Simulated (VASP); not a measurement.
A run of VASP 6.6.1:

The input INCAR:

```
SYSTEM = Si
PREC     = Accurate       ! precision mode
ENCUT    = 520            ! plane-wave cutoff, eV
EDIFF    = 1E-6           ! SCF threshold, eV
ISMEAR   = 0              ! smearing method
SIGMA    = 0.02           ! smearing width, eV
LREAL    = Auto         
LASPH    = .TRUE.         ! aspherical terms in the spheres
NELM     = 60             ! most SCF steps
ALGO     = Normal         ! electronic algorithm
ISIF     = 2              ! what is computed and relaxed
LWAVE    = .FALSE.        ! write WAVECAR
LCHARG   = .FALSE.        ! write CHGCAR
GGA      = PS             ! functional
NBANDS   = 48             ! bands
```

Contents of KPOINTS:

```
Automatic mesh
0
G
  2 2 2
  0 0 0
```

Contents of POSCAR:

```
Si
1.0
    0.0000000000      5.4300000000      5.4300000000
    5.4300000000      0.0000000000      5.4300000000
    5.4300000000      5.4300000000      0.0000000000
Si
17
Direct
   -0.0103534991     -0.0100936464     -0.0104967772
    0.1149290055      0.1139662063      0.1141746777
    0.0034172192      0.0042045120      0.4838787293
    0.1234282689      0.1238700737      0.6159465009
    0.0040820442      0.4835225599      0.0044783610
    0.1236834254      0.6162629834      0.1239957643
    0.0120834254      0.4955815838      0.4958882136
    0.1479118785      0.6166647330      0.6174034070
    0.4847360037      0.0033302947      0.0030232965
    0.6160661142      0.1234620626      0.1232729282
    0.4951539595      0.0109808471      0.4948447514
    0.6160276243      0.1487616943      0.6145097606
    0.4955555249      0.4950102210      0.0116058011
    0.6171616943      0.6148447514      0.1485377532
    0.5153807551      0.5160654696      0.5159608656
    0.6404414365      0.6398554328      0.6402405157
    0.7708344383      0.7720471455      0.7716850829
```

Potentials or basis: VASP PAW PBE potentials, release 64 (Si).

Run with:

```sh
$ cat potpaw_PBE.64/Si/POTCAR > POTCAR
$ mpirun -np 1 vasp_std > vasp.out
```

Hardware: 1 thread of Intel(R) Xeon(R) 6975P-C (Granite Rapids), on a shared host.

Problem. How long does it take, and how much memory?

Solution. It took 89 s on 1 thread of Intel(R) Xeon(R) 6975P-C (Granite Rapids), on a shared host, peak memory 0.46 GiB. Counts: scf iterations 13, k points 8.
